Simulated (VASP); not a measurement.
Write the native input for VASP 6.6.1 that does the following.

```
Task                   : single point
Functional             : PBE
Potentials or basis    : VASP PAW PBE potentials, release 64 (Sr_sv)
Cutoff                 : 520 eV
k mesh                 : 14 × 14 × 14
Occupations            : gaussian, width 0.15 eV
Spin                   : no spin polarisation
Dipole correction      : no
Further INCAR settings : ALGO = Fast; EDIFF = 1e-06; NBANDS = 11
```

The structure of Sr lies in POSCAR:

```
Sr
1.0
    0.0000000000      3.1640440000      3.0423500000
    3.1640440000      0.0000000000      3.0423500000
    3.1640440000      3.1640440000      0.0000000000
Sr
1
Direct
    0.0000000000      0.0000000000      0.0000000000
```

This cell differs from its parent crystal: strain +0.040 along x and y, +0.000 along z.

One way to write it, as run:

INCAR

```
SYSTEM = Sr
ALGO     = Fast           ! electronic algorithm
EDIFF    = 1E-6           ! SCF threshold, eV
ENCUT    = 520            ! plane-wave cutoff, eV
GGA      = PE             ! functional
ISIF     = 2              ! what is computed and relaxed
ISMEAR   = 0              ! smearing method
LASPH    = .True.         ! aspherical terms in the spheres
LCHARG   = .False.        ! write CHGCAR
LREAL    = .False.        ! projectors in reciprocal space
LWAVE    = .False.        ! write WAVECAR
NBANDS   = 11             ! bands
NELM     = 100            ! most SCF steps
PREC     = Accurate       ! precision mode
SIGMA    = 0.15           ! smearing width, eV
```

KPOINTS

```
k-points
0
Gamma
  14 14 14
  0 0 0
```

Potentials or basis: VASP PAW PBE potentials, release 64 (Sr_sv).

The run is started by

```bash
$ cat potpaw_PBE.64/Sr_sv/POTCAR > POTCAR
$ mpirun -np 1 vasp_std > vasp.out
```

Results of the run:

```yaml
Pressure: -1.0 GPa
Band_gap_on_the_k_mesh: zero (bands 5 and 6 overlap by 0.15 eV)
```

Caveat: the cell differs from its parent crystal (strain +0.040 along x and y, +0.000 along z).

Run time: 9 min on 1 thread of Intel Xeon 8259CL, on a shared host, peak memory 0.29 GiB.
